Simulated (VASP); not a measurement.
A run of VASP 6.6.1 is set up as follows.

Contents of INCAR:

```
PREC = Accurate ; ENCUT = 400
EDIFF = 1E-6 ; ISMEAR = 0
SIGMA = 0.02 ; LREAL = F
LASPH = T ; NELM = 120
ALGO = Normal ; ISIF = 2
LWAVE = F ; LCHARG = F
LDIPOL = T ; IDIPOL = 3
DIPOL = 0.5 0.5 0.500 ; GGA = PE
IVDW = 12 ; NBANDS = 18
GGA_COMPAT = F ; NELMDL = -8
```

KPOINTS

```
regular mesh
0
Gamma
  9 9 1
```

File POSCAR:

```
PtSe2
1.0
    3.7680000000      0.0000000000      0.0000000000
   -1.8840000000      3.2631837215      0.0000000000
    0.0000000000      0.0000000000     32.0000000000
Pt Se
1 2
Direct
    0.0000000000      0.0000000000      0.5000000000
    0.3333333333      0.6666666667      0.5432031250
    0.6666666667      0.3333333333      0.4567968750
```

Potentials or basis: VASP PAW PBE potentials, release 64 (Pt, Se).

Command:

```sh
$ cat potpaw_PBE.64/Pt/POTCAR potpaw_PBE.64/Se/POTCAR > POTCAR
$ mpirun -np 1 vasp_std > vasp.out
```

Problem. What does it give for the dispersion energy per atom?

Solution. -0.286 eV.

Problem. Predict the largest force.

Solution. 0.957 eV/Å.

Problem. Estimate the band gap on the k mesh.

Solution. 1.21 eV (least direct gap 1.42 eV).

Forces on the atoms (eV/Å):
```
Pt   0.000  0.000  0.000
Se   0.000  0.000 -0.957
Se   0.000  0.000  0.957
```

Caveat: spin-orbit coupling is left out, which moves the levels of the heavy elements.

Run time: the PBE+D3(BJ) single point behind this (3 atoms in its input) needed 2.7 min (wall time) on one MPI rank of Intel Xeon 8481C. The host was shared with other jobs.
